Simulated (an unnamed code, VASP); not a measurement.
# One calculation of Mn3CdCl, two programs

POSCAR

```
Mn3CdCl
1.0
    4.4979471400      0.0000000000      0.0000000000
    0.0000000000      4.4979471400      0.0000000000
    0.0000000000      0.0000000000      4.4979471400
Cd Mn Cl
1 3 1
Direct
    0.0000000000      0.0000000000      0.0000000000
    0.0000000000      0.5000000000      0.5000000000
    0.5000000000      0.0000000000      0.5000000000
    0.5000000000      0.5000000000      0.0000000000
    0.5000000000      0.5000000000      0.5000000000
```

Contents of INCAR.step1:

```
  PREC = Accurate
  ENCUT = 550
  ISMEAR = -1
  SIGMA = 0.1
  LREAL = F
  LASPH = T
  NELM = 120
  NBANDS = 37
  GGA = PE
  ALGO = Normal
  EDIFF = 1E-5
  LWAVE = T
  LCHARG = F
  GGA_COMPAT = F
```

The input INCAR.step2:

```
  PREC = Accurate
  ENCUT = 550
  EDIFF = 1E-6
  ISMEAR = -1
  SIGMA = 0.1
  LREAL = F
  LASPH = T
  NELM = 120
  ALGO = Normal
  ISIF = 2
  LWAVE = F
  LCHARG = F
  METAGGA = R2SCAN
  LMIXTAU = T
  NBANDS = 37
  ISTART = 1
  GGA_COMPAT = F
```

KPOINTS

```
regular mesh
0
Gamma
  8 8 8
```

Input for the unnamed code:

```yaml
crystal:
  lattice:
    - [4.49794714, 0.0, 0.0]
    - [0.0, 4.49794714, 0.0]
    - [0.0, 0.0, 4.49794714]
  atoms:
    - { symbol: Cd, position: [0.0, 0.0, 0.0] }
    - { symbol: Mn, position: [0.0, 0.5, 0.5] }
    - { symbol: Mn, position: [0.5, 0.0, 0.5] }
    - { symbol: Mn, position: [0.5, 0.5, 0.0] }
    - { symbol: Cl, position: [0.5, 0.5, 0.5] }
  symmetry: { tolerance: 0.0003 }
kpoints:
  mp_grid: { grid: [8, 8, 8], shift: [0, 0, 0] }
  band_path:
    path:
      - [0.0, 0.0, 0.0]
      - [0.0, 0.5, 0.0]
      - [0.5, 0.5, 0.0]
      - [0.0, 0.0, 0.0]
      - [0.5, 0.5, 0.5]
      - [0.0, 0.5, 0.0]
      - [0.5, 0.5, 0.5]
      - [0.5, 0.5, 0.0]
    npoints: 8
magnetization:
  spin_polarized: false
scf:
  occupations: { method: fermi_dirac }
  lower_state_search: "off"
  max_iter: 200
hamiltonian:
  pseudopotentials: { kind: paw }
  xc: r2scan
basis:
  ecutwfc: 500
  fft_grid_basis: typed
output:
  forces: true
  stress: true
  eigenvalues: true
  bader: true
  populations: true
  elf: true
  write_potential: true
  volumetric_format: npy
  dos:
    e_range: [-12, 8]
    de: 0.05
    projected: { site_lists: { Cd: [Cd], Cl: [Cl], Mn: [Mn] } }
checkpoint:
  read: saved_state
```

Alike in both runs: task single point; functional r2SCAN; k mesh 8 × 8 × 8; no spin polarisation.

```csv
,VASP,unnamed code
version,VASP 6.6.1,unnamed code
potentials or method,"VASP PAW PBE potentials, release 64 (Cd, Mn_pv, Cl), cutoff 550 eV",PAW plane waves
occupations,"fermi-dirac, width 0.1 eV",fermi-dirac
valence electrons in the cell,58,72
```

The unnamed code gave:

```
pressure (GPa) : -23.4
```

**Question.** What did VASP give for the same quantities?

**Answer.** Pressure (GPa): -22.9.

VASP's potentials were made for PBE, not for r2SCAN. VASP's potentials hold 58 valence electrons a cell and the unnamed code's 72, so a difference there can come from the potentials and not from the codes.
